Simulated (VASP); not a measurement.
Write the native input for VASP 6.6.1 that does the following.

```
Task                   : relaxation of the atoms
Functional             : RPBE
Potentials or basis    : VASP PAW PBE potentials, release 64 (O)
Cutoff                 : 520 eV
k mesh                 : 1 × 1 × 1
Occupations            : fermi-dirac, width 0.01 eV
Spin                   : collinear spin, ferromagnetic start
Starting moments       : [1.0, 1.0] μB
Dipole correction      : no
Further INCAR settings : ALGO = Normal; EDIFF = 1e-07; IBRION = 2; EDIFFG = -0.01; NSW = 80
```

The structure of O2 lies in POSCAR:

```
O
1.0
   12.0000000000      0.0000000000      0.0000000000
    0.0000000000     12.3000000000      0.0000000000
    0.0000000000      0.0000000000     12.6000000000
O
2
Direct
    0.5000000000      0.5000000000      0.4515873016
    0.5000000000      0.5000000000      0.5484126984
```

These files were run (other wordings do the same):

INCAR

```
SYSTEM = O
PREC = Accurate
ENCUT = 520
EDIFF = 1E-7
ISMEAR = -1
SIGMA = 0.01
LREAL = .FALSE.
LASPH = .TRUE.
NELM = 150
ALGO = Normal
ISIF = 2
LWAVE = .FALSE.
LCHARG = .FALSE.
ISPIN = 2
MAGMOM = 1 1
LORBIT = 11
GGA = RP
IBRION = 2
NSW = 80
EDIFFG = -0.01
```

KPOINTS

```
regular mesh
0
G
  1 1 1
  0 0 0
```

Potentials or basis: VASP PAW PBE potentials, release 64 (O).

Launch:

```sh
$ cat potpaw_PBE.64/O/POTCAR > POTCAR
$ mpirun -np 1 vasp_gam > vasp.out
```

It gave:

The energy gained by relaxing is 6.4 meV/atom, the ionic steps are 4 and the largest force after relaxing is 0.003 eV/Å. The gap between the frontier levels is 2.37 eV, the net moment is 2.00 μB per cell and the site moments are O +0.81 μB. The valence electrons inside the program's atomic spheres are O 4.89.

Caveat: the standard files for N, O and F lose accuracy on very short bonds; the PAW data sets were made with another functional, which shifts forces and pressure a little.

It took 8.1 min on 1 thread of AMD EPYC 9R45 96-Core Processor (Zen 5), on a shared host, peak memory 1.9 GiB.
